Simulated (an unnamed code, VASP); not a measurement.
One calculation of Al, two programs

Contents of POSCAR:

```
Al
1.0
   -1.5912186900      1.6210540404      1.6210540404
    1.5912186900     -1.5613833396      1.5613833396
    1.5912186900      1.5613833396     -1.5613833396
Al
1
Direct
    0.0000000000      0.0000000000      0.0000000000
```

Contents of INCAR.step1:

```
PREC = Accurate
ENCUT = 520
ISMEAR = 0
SIGMA = 0.15
LREAL = F
LASPH = T
NELM = 60
NBANDS = 8
GGA = PE
ALGO = Normal
EDIFF = 1E-4
LWAVE = T
LCHARG = F
```

The input INCAR.step2:

```
PREC = Accurate
ENCUT = 520
EDIFF = 1E-7
ISMEAR = 0
SIGMA = 0.15
LREAL = F
LASPH = T
NELM = 60
ALGO = Normal
ISIF = 2
LWAVE = F
LCHARG = T
METAGGA = R2SCAN
LMIXTAU = T
LELF = T
LVHAR = T
NBANDS = 8
ISTART = 1
```

KPOINTS

```
regular mesh
0
Gamma
  20 20 20
```

Input for the unnamed code:

```yaml
crystal:
  lattice:
    - [-1.59121869, 1.6210540404, 1.6210540404]
    - [1.59121869, -1.5613833396, 1.5613833396]
    - [1.59121869, 1.5613833396, -1.5613833396]
  atoms:
    - { symbol: Al, position: [0.0, 0.0, 0.0] }
basis:
  ecutwfc: 500
kpoints:
  mp_grid: { grid: [20, 20, 20] }
hamiltonian:
  xc: r2scan
scf:
  occupations: { method: gaussian, width: 0.15 }
output:
  forces: true
  stress: true
  eigenvalues: true
```

Change from the starting cell: strain +0.0375 x Voigt [0, 0, 0, 1, 0, 0], atoms carried along.

Alike in both runs: task single point; functional r2SCAN; k mesh 20 × 20 × 20; occupations gaussian, width 0.15 eV; no spin polarisation.

|  | VASP | unnamed code |
| --- | --- | --- |
| version | VASP 6.6.1 | unnamed code |
| potentials or method | VASP PAW PBE potentials, release 64 (Al) | scalar-relativistic, plane waves, PAW |
| plane-wave cutoff (eV) | 520 | 500 |
| valence electrons in the cell | 3 | 3 |

The unnamed code gave:

```
gap on the k mesh at the Fermi level (eV)                     : none
pressure (GPa)                                                : 0.6
traceless stress, the component that is largest in VASP (GPa) : -2.13
```

Task: What did VASP give for the same quantities?

Result: gap on the k mesh at the Fermi level (eV): none; pressure (GPa): 0.3; traceless stress, the component that is largest in VASP (GPa): -2.13.

VASP's potentials were made for PBE, not for r2SCAN. A gap of «none» marks a metal or a gap that the smearing closes. With one functional, cell and mesh, what is left measures potentials, basis and numerics.

Cost of the runs:

- unnamed code: 42 s of wall time on 1 thread of an AMD EPYC (Zen 3), started by `dft run input.yaml --threads 1 --pin off --max-ram 2560MiB --backend cpu --events-out ev --progress --plain --runs-dir out`.

Each run was timed once on a host shared with other jobs, which can slow it. A time includes anything else that the run computed. The unnamed code was a development build. These times show the scale of the cost.
